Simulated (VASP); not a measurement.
# BN (F-43m) in VASP: a series of runs, part 2 of 2

VASP 6.6.1.

### Step 3. Single point, LDA

This run uses another cell than the first one, of 5.67 Å³/atom.

INCAR reads:

```
SYSTEM = BN
PREC     = Accurate       ! precision mode
ENCUT    = 600            ! plane-wave cutoff, eV
EDIFF    = 1E-6           ! SCF threshold, eV
ISMEAR   = 0              ! smearing method
SIGMA    = 0.01           ! smearing width, eV
LREAL    = .False.        ! projectors in reciprocal space
LASPH    = .True.         ! aspherical terms in the spheres
NELM     = 120            ! most SCF steps
ALGO     = Normal         ! electronic algorithm
ISIF     = 2              ! what is computed and relaxed
LWAVE    = .False.        ! write WAVECAR
LCHARG   = .True.         ! write CHGCAR
GGA      = CA             ! functional
LELF     = .True.         ! ELF
LVHAR    = .True.       
NBANDS   = 11             ! bands
GGA_COMPAT= .False.
```

KPOINTS reads:

```
regular mesh
0
Gamma
  12 12 12
  0 0 0
```

POSCAR reads:

```
BN
1.0
    0.0000000000      1.7830345723      1.7830345723
    1.7830345723      0.0000000000      1.7830345723
    1.7830345723      1.7830345723      0.0000000000
B N
1 1
Direct
    0.0000000000      0.0000000000      0.0000000000
    0.7500000000      0.7500000000      0.7500000000
```

Potentials or basis: VASP PAW LDA potentials, release 64 (B, N).

Run with:

```
> cat potpaw_LDA.64/B/POTCAR potpaw_LDA.64/N/POTCAR > POTCAR
> mpirun -np 1 vasp_std > vasp.out
```

OUTCAR:

```text
SYSTEM = BN
   PREC = Accurate
   ENCUT = 600
   EDIFF = 1E-6
   ISMEAR = 0
   LREAL = .False.
   LASPH = .True.
   NELM = 120
   ISIF = 2
   GGA = CA

 ion  position               nearest neighbor table
   1  0.000  0.000  0.000-   2 1.54   2 1.54   2 1.54   2 1.54
   2  0.750  0.750  0.750-   1 1.54   1 1.54   1 1.54   1 1.54

  LATTYP: Found a face centered cubic cell.
 ALAT       =     3.5660691446

  Lattice vectors:

 A1 = (   0.0000000000,   1.7830345723,   1.7830345723)
 A2 = (   1.7830345723,   0.0000000000,   1.7830345723)
 A3 = (   1.7830345723,   1.7830345723,   0.0000000000)

Analysis of symmetry for initial positions (statically):
=====================================================================
 Subroutine PRICEL returns:
 Original cell was already a primitive cell.

 Routine SETGRP: Setting up the symmetry group for a
 face centered cubic supercell.

 Subroutine GETGRP returns: Found 24 space group operations
 (whereof 24 operations were pure point group operations)
 out of a pool of 48 trial point group operations.

The static configuration has the point symmetry T_d .

Analysis of symmetry for dynamics (positions and initial velocities):
=====================================================================
 Subroutine PRICEL returns:
 Original cell was already a primitive cell.

 Routine SETGRP: Setting up the symmetry group for a
 face centered cubic supercell.

 Subroutine GETGRP returns: Found 24 space group operations
 (whereof 24 operations were pure point group operations)
 out of a pool of 48 trial point group operations.

The dynamic configuration has the point symmetry T_d .

 Subroutine INISYM returns: Found 24 space group operations
 (whereof 24 operations are pure point group operations),
 and found     1 'primitive' translations

----------------------------------------------------------------------------------------

                                     Primitive cell

  volume of cell :      11.3373

  direct lattice vectors                    reciprocal lattice vectors
     0.000000000  1.783034572  1.783034572    -0.280420811  0.280420811  0.280420811
     1.783034572  0.000000000  1.783034572     0.280420811 -0.280420811  0.280420811
     1.783034572  1.783034572  0.000000000     0.280420811  0.280420811 -0.280420811

  length of vectors
     2.521591674  2.521591674  2.521591674     0.485703091  0.485703091  0.485703091

  position of ions in fractional coordinates (direct lattice)
     0.000000000  0.000000000  0.000000000
     0.750000000  0.750000000  0.750000000

  ion indices of the primitive-cell ions
   primitive index   ion index
                 1           1
                 2           2

----------------------------------------------------------------------------------------

 KPOINTS: regular mesh

Automatic generation of k-mesh.
 Grid dimensions read from file:
 generate k-points for:   12   12   12

 Generating k-lattice:

  Cartesian coordinates                     Fractional coordinates (reciprocal lattice)
    -0.023368401  0.023368401  0.023368401     0.083333333  0.000000000  0.000000000
     0.023368401 -0.023368401  0.023368401     0.000000000  0.083333333  0.000000000
     0.023368401  0.023368401 -0.023368401     0.000000000  0.000000000  0.083333333

  Length of vectors
     0.040475258  0.040475258  0.040475258

  Shift w.r.t. Gamma in fractional coordinates (k-lattice)
     0.000000000  0.000000000  0.000000000

 Subroutine IBZKPT returns following result:
 ===========================================

 Found     72 irreducible k-points:

 Following reciprocal coordinates:
            Coordinates               Weight
  0.000000  0.000000  0.000000      1.000000
  0.083333  0.000000  0.000000      8.000000
  0.166667  0.000000  0.000000      8.000000
  0.250000  0.000000  0.000000      8.000000
  0.333333  0.000000  0.000000      8.000000
  0.416667  0.000000  0.000000      8.000000
[... 16 lines left out ...]
  0.500000  0.166667  0.000000     24.000000
 -0.416667  0.166667  0.000000     24.000000
 [... further k-points ...]
   k-points           NKPTS =     72   k-points in BZ     NKDIM =     72   number of bands    NBANDS=     11
   number of dos      NEDOS =    301   number of ions     NIONS =      2
   total plane-waves  NPLWV =   8000
   dimension x,y,z NGX =    20 NGY =   20 NGZ =   20
   dimension x,y,z NGXF=    40 NGYF=   40 NGZF=   40
   ions per type =               1   1
   NGX,Y,Z   is equivalent  to a cutoff of  13.19, 13.19, 13.19 a.u.
   NGXF,Y,Z  is equivalent  to a cutoff of  26.37, 26.37, 26.37 a.u.
 SYSTEM =  BN
   PREC   = accura    normal or accurate (medium, high low for compatibility)
   ISTART =      0    job   : 0-new  1-cont  2-samecut
   ICHARG =      2    charge: 1-file 2-atom 10-const
   ISPIN  =      1    spin polarized calculation?
   LNONCOLLINEAR =      F non collinear calculations
   LSORBIT =      F    spin-orbit coupling
   LASPH  =      T    aspherical Exc in radial PAW
   ENCUT  =  600.0 eV  44.10 Ry    6.64 a.u.   5.04  5.04  5.04*2*pi/ulx,y,z
   NELM   =    120;   NELMIN=  2; NELMDL= -5     # of ELM steps
   EDIFF  = 0.1E-05   stopping-criterion for ELM
   LREAL  =      F    real-space projection
   EDIFFG = 0.1E-04   stopping-criterion for IOM
   NSW    =      0    number of steps for IOM
   IBRION =     -1    ionic relax: 0-MD 1-quasi-New 2-CG
   NFREE  =      0    steps in history (QN), initial steepest desc. (CG)
   ISIF   =      2    stress and relaxation
   ISYM   =      2    0-nonsym 1-usesym 2-fastsym
   POTIM  = 0.5000    time-step for ionic-motion
   TEBEG  =    0.0;   TEEND  =   0.0 temperature during run
   PSTRESS=    0.0 pullay stress
   NELECT =       8.0000    total number of electrons
   NUPDOWN=      -1.0000    fix difference up-down
   EMIN   =  10.00;   EMAX   =-10.00  energy-range for DOS
   EFERMI =   0.00;   METHOD = LEGACY
   ISMEAR =     0;   SIGMA  =   0.01  broadening in eV -4-tet -1-fermi 0-gaus
   EFERMI_NEDOS =   21; number of points for ismear=-14 and -15
   IALGO  =     38    algorithm
   IMIX   =      4    mixing-type and parameters
     AMIX     =   0.40;   BMIX     =  1.00
     AMIX_MAG =   1.60;   BMIX_MAG =  1.00
  volume/ion in A,a.u.               =       5.67        38.25
  Fermi-wavevector in a.u.,A,eV,Ry     =   1.457477  2.754232 28.902032  2.124239
  Thomas-Fermi vector in A             =   2.574274
   LORBIT       =      0    0 simple, 1 ext, 2 COOP (PROOUT), +10 PAW based schemes
   GGA     = CA    functional components
   LHFCALC =     F    Hartree Fock is set to
   AEXX    =    0.0000 exact exchange contribution
   IVDW    =     0    specifies the selected vdW correction
   LEPSILON=     F    determine dielectric tensor
   LRPA    =     F    only Hartree local field effects (RPA)
 non-spin polarized calculation
 Gauss-broadening in eV      SIGMA  =   0.01
  energy-cutoff  :      600.00
  volume of cell :       11.34
 maximum number of plane-waves:       388
   NGX =  9   NGY =  9   NGZ =  9

 number of electron       7.9999999 magnetization

 Free energy of the ion-electron system (eV)
  ---------------------------------------------------
  ext. energy  EPLUGINS =         0.00000000
  ---------------------------------------------------
  free energy    TOTEN  =       -19.41312424 eV

  energy without entropy =      -19.41312424  energy(sigma->0) =      -19.41312424

 E-fermi :   8.0132     XC(G=0): -13.3025

 val. band max:        7.9085951306   @ k =   0.0000   0.0000   0.0000
 cond. band min:      12.2993596904   @ k =   0.5000   0.5000   0.0000
 fundamental gap:      4.3907645598
 Fermi energy:         8.0131951051

 k-point     1 :       0.0000    0.0000    0.0000
  band No.  band energies     occupation
      1     -12.6313      2.00000
      2       7.9086      2.00000
      3       7.9086      2.00000
      4       7.9086      2.00000
      5      16.7850      0.00000
      6      16.7850      0.00000
      7      16.7850      0.00000
      8      19.0200      0.00000
      9      33.1778      0.00000
     10      36.2046      0.00000
     11      36.2046      0.00000
[... 309 lines left out ...]
 k-point    24 :      -0.4167    0.1667    0.0000
  band No.  band energies     occupation
      1      -7.7740      2.00000
      2      -2.4638      2.00000
      3       3.6547      2.00000
      4       5.2209      2.00000
      5      17.2957      0.00000
      6      20.3126      0.00000
      7      20.6084      0.00000
      8      23.9634      0.00000
      9      29.1627      0.00000
     10      33.5993      0.00000
     11      35.1328      0.00000

 [... further k-points ...]

------------------------ aborting loop because EDIFF is reached ----------------------------------------

  FORCE on cell =-STRESS in cart. coord.  units (eV):
  Direction    XX          YY          ZZ          XY          YZ          ZX
  --------------------------------------------------------------------------------------
  -------------------------------------------------------------------------------------
  Total        0.4106023      0.4106023      0.4106023     -0.0000000      0.0000000      0.0000000
  in kB       58.0260069     58.0260069     58.0260069     -0.0000000      0.0000000      0.0000000
  external PRESSURE =      58.0260069 kB  Pullay stress =       0.0000000 kB

 VOLUME and BASIS-vectors are now :
 -----------------------------------------------------------------------------
  energy-cutoff  :      600.00
  volume of cell :       11.34
      direct lattice vectors                 reciprocal lattice vectors
     0.000000000  1.783034572  1.783034572    -0.280420811  0.280420811  0.280420811
     1.783034572  0.000000000  1.783034572     0.280420811 -0.280420811  0.280420811
     1.783034572  1.783034572  0.000000000     0.280420811  0.280420811 -0.280420811

 POSITION                                       TOTAL-FORCE (eV/Angst)
 -----------------------------------------------------------------------------------
      0.00000      0.00000      0.00000         0.000000      0.000000      0.000000
      2.67455      2.67455      2.67455        -0.000000     -0.000000     -0.000000
 -----------------------------------------------------------------------------------
    total drift:                                0.000000      0.000000      0.000000

  FREE ENERGIE OF THE ION-ELECTRON SYSTEM (eV)
  ---------------------------------------------------
  free  energy   TOTEN  =       -19.4131242360 eV

  energy  without entropy=      -19.4131242360  energy(sigma->0) =      -19.41312424
```

It took 9.9 s on 1 thread of Intel Xeon 8481C, shared host; peak memory 0.12 GiB.

What came out:

- Free energy: -19.4131 eV
- Pressure: 5.8 GPa
- Band gap on the k mesh: 4.39 eV (least direct gap 8.88 eV)

Levels at points of the mesh, in eV from the valence-band top:
```tsv
k point	band 2	band 3	band 4	band 5	band 6	band 7
(0.00, 0.00, 0.00)	0.00	0.00	0.00	8.88	8.88	8.88
(0.50, 0.00, 0.00)	-11.09	-2.03	-2.03	10.75	10.79	10.79
(0.50, 0.50, 0.00)	-9.15	-5.13	-5.13	4.39	9.38	18.33
```

Caveat: the cell stands under pressure. A k mesh can miss the band edges.
